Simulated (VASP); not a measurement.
# BaTiO3 (R3m) in VASP: a series of runs

The runs below take BaTiO3 through single point, with LDA.

Program: VASP 6.6.1. These are calculated values, not measurements. Logs are shortened: lines on timing, memory, paths and dates and some standing lists are left out, and cuts for length are marked.

## (1) The cell of the first run

The structure is trigonal, space group R3m (No. 160). The conventional cell has a = 5.576 Å, b = 5.576 Å, c = 6.842 Å, α = 90.00°, β = 90.00°, γ = 120.00°. Within 3.6 Å of Ba (site symmetry 3m) lie 12 O at 2.74 to 2.84 Å and 8 Ti at 3.36 to 3.48 Å. Ti (site symmetry 3m) has 6 O at 1.89 to 2.06 Å within 2.5 Å. Within 2.5 Å of O (site symmetry m) lie 2 Ti at 1.89 to 2.06 Å.

## (2) Single point, LDA

INCAR reads:

```
PREC = Accurate
ENCUT = 600
EDIFF = 1E-6
ISMEAR = 0
SIGMA = 0.02
LREAL = F
LASPH = T
NELM = 120
ALGO = Normal
ISIF = 2
LWAVE = F
LCHARG = F
NBANDS = 28
GGA_COMPAT = F
```

KPOINTS reads:

```
Automatic mesh
0
Gamma
  6 6 6
```

POSCAR reads:

```
BaTiO3
1.0
    2.7879170996      1.6096046879      2.2805008960
   -2.7879170996      1.6096046879      2.2805008960
    0.0000000000     -3.2192093759      2.2805008960
Ba Ti O
1 1 3
Direct
    0.0005222430      0.0005222430      0.0005222430
    0.5093382127      0.5093382127      0.5093382127
    0.4910325070      0.4910325070      0.9867745302
    0.4910325070      0.9867745302      0.4910325070
    0.9867745302      0.4910325070      0.4910325070
```

Potentials or basis: VASP PAW LDA potentials, release 64 (Ba_sv, Ti_sv, O).

On the command line:

```bash
$ cat potpaw_LDA.64/Ba_sv/POTCAR potpaw_LDA.64/Ti_sv/POTCAR potpaw_LDA.64/O/POTCAR > POTCAR
$ mpirun -np 1 vasp_std > vasp.out
```

OUTCAR:

```text
PREC = Accurate
   ENCUT = 600
   EDIFF = 1E-6
   ISMEAR = 0
   LREAL = F
   LASPH = T
   NELM = 120
   ISIF = 2

 ion  position               nearest neighbor table
   1  0.001  0.001  0.001-   3 2.74   4 2.74   5 2.74   3 2.79   3 2.79   5 2.79   4 2.79   4 2.79
                             5 2.79   3 2.84   4 2.84   5 2.84   2 3.36   2 3.40   2 3.40   2 3.40
   2  0.509  0.509  0.509-   4 1.89   5 1.89   3 1.89   4 2.06   5 2.06   3 2.06   1 3.36   1 3.40
                             1 3.40   1 3.40   1 3.44   1 3.44   1 3.44   1 3.48
   3  0.491  0.491  0.987-   2 1.89   2 2.06   1 2.74   1 2.79   1 2.79   1 2.84
   4  0.491  0.987  0.491-   2 1.89   2 2.06   1 2.74   1 2.79   1 2.79   1 2.84
   5  0.987  0.491  0.491-   2 1.89   2 2.06   1 2.74   1 2.79   1 2.79   1 2.84

  LATTYP: Found a trigonal (rhomboedric) cell.
 ALAT       =     3.9451227284
 COS(alpha) =     0.0012226832

  Lattice vectors:

 A1 = (   2.7879170996,   1.6096046879,   2.2805008960)
 A2 = (  -2.7879170996,   1.6096046879,   2.2805008960)
 A3 = (   0.0000000000,  -3.2192093759,   2.2805008960)

Analysis of symmetry for initial positions (statically):
=====================================================================
 Subroutine PRICEL returns:
 Original cell was already a primitive cell.

 Routine SETGRP: Setting up the symmetry group for a
 trigonal (rhombohedral) supercell.

 Subroutine GETGRP returns: Found  6 space group operations
 (whereof  6 operations were pure point group operations)
 out of a pool of 12 trial point group operations.

The static configuration has the point symmetry C_3v.

Analysis of symmetry for dynamics (positions and initial velocities):
=====================================================================
 Subroutine PRICEL returns:
 Original cell was already a primitive cell.

 Routine SETGRP: Setting up the symmetry group for a
 trigonal (rhombohedral) supercell.

 Subroutine GETGRP returns: Found  6 space group operations
 (whereof  6 operations were pure point group operations)
 out of a pool of 12 trial point group operations.

The dynamic configuration has the point symmetry C_3v.

 Subroutine INISYM returns: Found  6 space group operations
 (whereof  6 operations are pure point group operations),
 and found     1 'primitive' translations

----------------------------------------------------------------------------------------

                                     Primitive cell

  volume of cell :      61.4017

  direct lattice vectors                    reciprocal lattice vectors
     2.787917100  1.609604688  2.280500896     0.179345361  0.103545093  0.146166719
    -2.787917100  1.609604688  2.280500896    -0.179345361  0.103545093  0.146166719
     0.000000000 -3.219209376  2.280500896     0.000000000 -0.207090185  0.146166719

  length of vectors
     3.945122728  3.945122728  3.945122728     0.253477917  0.253477917  0.253477917

  position of ions in fractional coordinates (direct lattice)
     0.000522243  0.000522243  0.000522243
     0.509338213  0.509338213  0.509338213
     0.491032507  0.491032507  0.986774530
     0.491032507  0.986774530  0.491032507
     0.986774530  0.491032507  0.491032507

  ion indices of the primitive-cell ions
   primitive index   ion index
                 1           1
                 2           2
                 3           3
                 4           4
                 5           5

----------------------------------------------------------------------------------------

 KPOINTS: Automatic mesh

Automatic generation of k-mesh.
 Grid dimensions read from file:
 generate k-points for:    6    6    6

 Generating k-lattice:

  Cartesian coordinates                     Fractional coordinates (reciprocal lattice)
     0.029890894  0.017257515  0.024361120     0.166666667  0.000000000 -0.000000000
    -0.029890894  0.017257515  0.024361120     0.000000000  0.166666667 -0.000000000
     0.000000000 -0.034515031  0.024361120    -0.000000000 -0.000000000  0.166666667

  Length of vectors
     0.042246320  0.042246320  0.042246320

  Shift w.r.t. Gamma in fractional coordinates (k-lattice)
     0.000000000  0.000000000  0.000000000

 Subroutine IBZKPT returns following result:
 ===========================================

 Found     32 irreducible k-points:

 Following reciprocal coordinates:
            Coordinates               Weight
  0.000000  0.000000  0.000000      1.000000
  0.166667  0.000000  0.000000      6.000000
  0.333333  0.000000  0.000000      6.000000
  0.500000  0.000000  0.000000      3.000000
  0.166667  0.166667  0.000000      6.000000
  0.333333  0.166667  0.000000     12.000000
[... 16 lines left out ...]
  0.500000  0.500000  0.166667      6.000000
 -0.333333  0.500000  0.166667     12.000000
 [... further k-points ...]
   k-points           NKPTS =     32   k-points in BZ     NKDIM =     32   number of bands    NBANDS=     28
   number of dos      NEDOS =    301   number of ions     NIONS =      5
   total plane-waves  NPLWV =  32768
   dimension x,y,z NGX =    32 NGY =   32 NGZ =   32
   dimension x,y,z NGXF=    64 NGYF=   64 NGZF=   64
   ions per type =               1   1   3
   NGX,Y,Z   is equivalent  to a cutoff of  13.48, 13.48, 13.48 a.u.
   NGXF,Y,Z  is equivalent  to a cutoff of  26.97, 26.97, 26.97 a.u.
 SYSTEM =  unknown system
   PREC   = accura    normal or accurate (medium, high low for compatibility)
   ISTART =      0    job   : 0-new  1-cont  2-samecut
   ICHARG =      2    charge: 1-file 2-atom 10-const
   ISPIN  =      1    spin polarized calculation?
   LNONCOLLINEAR =      F non collinear calculations
   LSORBIT =      F    spin-orbit coupling
   LASPH  =      T    aspherical Exc in radial PAW
   ENCUT  =  600.0 eV  44.10 Ry    6.64 a.u.   7.88  7.88  7.88*2*pi/ulx,y,z
   NELM   =    120;   NELMIN=  2; NELMDL= -5     # of ELM steps
   EDIFF  = 0.1E-05   stopping-criterion for ELM
   LREAL  =      F    real-space projection
   EDIFFG = 0.1E-04   stopping-criterion for IOM
   NSW    =      0    number of steps for IOM
   IBRION =     -1    ionic relax: 0-MD 1-quasi-New 2-CG
   NFREE  =      0    steps in history (QN), initial steepest desc. (CG)
   ISIF   =      2    stress and relaxation
   ISYM   =      2    0-nonsym 1-usesym 2-fastsym
   POTIM  = 0.5000    time-step for ionic-motion
   TEBEG  =    0.0;   TEEND  =   0.0 temperature during run
   PSTRESS=    0.0 pullay stress
   NELECT =      40.0000    total number of electrons
   NUPDOWN=      -1.0000    fix difference up-down
   EMIN   =  10.00;   EMAX   =-10.00  energy-range for DOS
   EFERMI =   0.00;   METHOD = LEGACY
   ISMEAR =     0;   SIGMA  =   0.02  broadening in eV -4-tet -1-fermi 0-gaus
   EFERMI_NEDOS =   21; number of points for ismear=-14 and -15
   IALGO  =     38    algorithm
   IMIX   =      4    mixing-type and parameters
     AMIX     =   0.40;   BMIX     =  1.00
     AMIX_MAG =   1.60;   BMIX_MAG =  1.00
  volume/ion in A,a.u.               =      12.28        82.87
  Fermi-wavevector in a.u.,A,eV,Ry     =   1.419171  2.681844 27.402752  2.014045
  Thomas-Fermi vector in A             =   2.540219
   LORBIT       =      0    0 simple, 1 ext, 2 COOP (PROOUT), +10 PAW based schemes
   GGA     = CA    functional components
   LHFCALC =     F    Hartree Fock is set to
   AEXX    =    0.0000 exact exchange contribution
   IVDW    =     0    specifies the selected vdW correction
   LEPSILON=     F    determine dielectric tensor
   LRPA    =     F    only Hartree local field effects (RPA)
 non-spin polarized calculation
 Gauss-broadening in eV      SIGMA  =   0.02
  energy-cutoff  :      600.00
  volume of cell :       61.40
 maximum number of plane-waves:      2103
   NGX = 15   NGY = 15   NGZ = 15

 number of electron      40.0000014 magnetization

 Free energy of the ion-electron system (eV)
  ---------------------------------------------------
  ext. energy  EPLUGINS =         0.00000000
  ---------------------------------------------------
  free energy    TOTEN  =       -44.16569593 eV

  energy without entropy =      -44.16569593  energy(sigma->0) =      -44.16569593

 E-fermi :   3.9365     XC(G=0): -11.9530

 val. band max:        3.8365544624   @ k =   0.5000   0.5000   0.5000
 cond. band min:       5.9278913758   @ k =   0.0000   0.0000   0.0000
 fundamental gap:      2.0913369134
 Fermi energy:         3.9364925204

 k-point     1 :       0.0000    0.0000    0.0000
  band No.  band energies     occupation
      1     -51.6944      2.00000
      2     -28.3611      2.00000
      3     -28.3611      2.00000
      4     -28.3533      2.00000
      5     -20.7212      2.00000
      6     -12.8042      2.00000
[... 20 lines left out ...]
     27       8.8048      0.00000
     28      11.5222      0.00000

 k-point     2 :       0.1667    0.0000    0.0000
  band No.  band energies     occupation
      1     -51.6940      2.00000
      2     -28.3763      2.00000
      3     -28.3604      2.00000
      4     -28.3545      2.00000
      5     -20.6830      2.00000
      6     -12.8477      2.00000
[... 20 lines left out ...]
     27       9.3812      0.00000
     28      12.1900      0.00000

 k-point     3 :       0.3333    0.0000    0.0000
  band No.  band energies     occupation
      1     -51.6933      2.00000
      2     -28.4099      2.00000
      3     -28.3590      2.00000
      4     -28.3535      2.00000
      5     -20.6046      2.00000
      6     -13.0363      2.00000
[... 20 lines left out ...]
     27      10.7274      0.00000
     28      12.3056      0.00000

 k-point     4 :       0.5000    0.0000    0.0000
  band No.  band energies     occupation
      1     -51.6929      2.00000
      2     -28.4267      2.00000
      3     -28.3583      2.00000
      4     -28.3529      2.00000
      5     -20.5644      2.00000
      6     -13.1517      2.00000
[... 578 lines left out ...]
     27      11.4467      0.00000
     28      12.5784      0.00000

 k-point    23 :       0.5000    0.5000    0.1667
  band No.  band energies     occupation
      1     -51.6912      2.00000
      2     -28.4231      2.00000
      3     -28.4181      2.00000
      4     -28.3690      2.00000
      5     -20.4484      2.00000
      6     -12.3204      2.00000
[... 20 lines left out ...]
     27      12.5658      0.00000
     28      12.9674      0.00000

 k-point    24 :      -0.3333    0.5000    0.1667
  band No.  band energies     occupation
      1     -51.6915      2.00000
      2     -28.4222      2.00000
      3     -28.4042      2.00000
      4     -28.3696      2.00000
      5     -20.4720      2.00000
      6     -12.5305      2.00000
[... 20 lines left out ...]
     27      12.1828      0.00000
     28      12.7085      0.00000

 [... further k-points ...]
[... 5 lines left out ...]
  --------------------------------------------------------------------------------------
  -------------------------------------------------------------------------------------
  Total        0.8993667      0.8993667      0.8764185      0.0000000     -0.0000000      0.0000000
  in kB       23.4674996     23.4674996     22.8687030      0.0000000     -0.0000000      0.0000000
  external PRESSURE =      23.2679007 kB  Pullay stress =       0.0000000 kB

 VOLUME and BASIS-vectors are now :
 -----------------------------------------------------------------------------
  energy-cutoff  :      600.00
  volume of cell :       61.40
      direct lattice vectors                 reciprocal lattice vectors
     2.787917100  1.609604688  2.280500896     0.179345361  0.103545093  0.146166719
    -2.787917100  1.609604688  2.280500896    -0.179345361  0.103545093  0.146166719
     0.000000000 -3.219209376  2.280500896     0.000000000 -0.207090185  0.146166719

 POSITION                                       TOTAL-FORCE (eV/Angst)
 -----------------------------------------------------------------------------------
      0.00000     -0.00000      0.00357        -0.000000      0.000000     -0.035145
      0.00000     -0.00000      3.48464        -0.000000      0.000000     -0.087700
      0.00000     -1.59590      4.48994        -0.000000     -0.037768      0.040948
     -1.38209      0.79795      4.48994        -0.032708      0.018884      0.040948
      1.38209      0.79795      4.48994         0.032708      0.018884      0.040948
 -----------------------------------------------------------------------------------
    total drift:                                0.000000      0.000001      0.000693

  FREE ENERGIE OF THE ION-ELECTRON SYSTEM (eV)
  ---------------------------------------------------
  free  energy   TOTEN  =       -44.1656959335 eV

  energy  without entropy=      -44.1656959335  energy(sigma->0) =      -44.16569593
```

Run time: 39 s. Hardware: 1 thread of Intel Xeon (Emerald Rapids), shared host; peak memory 0.2 GiB.

What came out:

```
Free energy            : -44.1657 eV
Pressure               : 2.3 GPa
Largest force          : 0.088 eV/Å
Band gap on the k mesh : 2.09 eV (least direct gap 2.33 eV)
```

Forces on the atoms (eV/Å):
```
Ba   0.000  0.000 -0.035
Ti   0.000  0.000 -0.088
O    0.000 -0.038  0.041
O   -0.033  0.019  0.041
O    0.033  0.019  0.041
```

Levels at points of the mesh, in eV from the valence-band top:
| k point | band 18 | band 19 | band 20 | band 21 | band 22 | band 23 |
| --- | --- | --- | --- | --- | --- | --- |
| (0.00, 0.00, 0.00) | -0.35 | -0.24 | -0.24 | 2.09 | 2.09 | 2.20 |
| (0.50, 0.00, 0.00) | -1.77 | -0.87 | -0.78 | 2.29 | 3.82 | 3.88 |
| (0.50, 0.50, 0.00) | -0.85 | -0.83 | -0.10 | 3.87 | 3.88 | 4.25 |
| (0.50, 0.50, 0.50) | -0.01 | -0.01 | 0.00 | 4.49 | 4.57 | 4.57 |

Caveat: spin-orbit coupling is left out, which moves the levels of the heavy elements.

(Continued in part 2 of 2.)
